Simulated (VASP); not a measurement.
AgCl (Chlorargyrite), 2 atoms in the cell. Symmetry: Fm-3m, No. 225, cubic system. The conventional cell has a = 5.546 Å, b = 5.546 Å, c = 5.546 Å, α = 90.00°, β = 90.00°, γ = 90.00°. Ag (site symmetry m-3m) has 6 Cl at 2.77 Å within 3.7 Å. Cl (site symmetry m-3m) has 6 Ag at 2.77 Å within 3.7 Å. 

| Quantity | Value |
| --- | --- |
| Program | VASP 6.6.1 |
| Task | G0W0 quasiparticle levels |
| Functional | PBE |
| Potentials or basis | VASP PAW PBE potentials, release 64 (Ag_GW, Cl_GW) |
| Cutoff | 500 eV |
| k mesh | 4 × 4 × 4 |
| Occupations | gaussian, width 0.01 eV |
| Spin | no spin polarisation |
| Dipole correction | no |
| GW scheme | G0W0 |
| GW iterations | 1 |
| Cutoff of the response function | 200 |
| Frequency points | 48 |
| Empty bands | 56 |
| Further INCAR settings | ALGO = EVGW0; EDIFF = 1e-08; NBANDS = 65 |

Potentials or basis: VASP PAW PBE potentials, release 64 (Ag_GW, Cl_GW).

Launch:

```sh
$ cat potpaw_PBE.64/Ag_GW/POTCAR potpaw_PBE.64/Cl_GW/POTCAR > POTCAR
$ cp INCAR.step1 INCAR
$ mpirun -np 1 vasp_std > vasp.out
$ cp INCAR.step2 INCAR
$ mpirun -np 1 vasp_std > vasp.out
$ cp INCAR.step3 INCAR
$ mpirun -np 1 vasp_std > vasp.out
```

Hardware: 1 thread of Intel Xeon 6975P-C (shared host).

Q: Estimate the wall time of this run.

A: Run time: 2.6 min on 1 thread of Intel Xeon 6975P-C, with other jobs on the host, peak memory 0.42 GiB. Counts: k points 8.
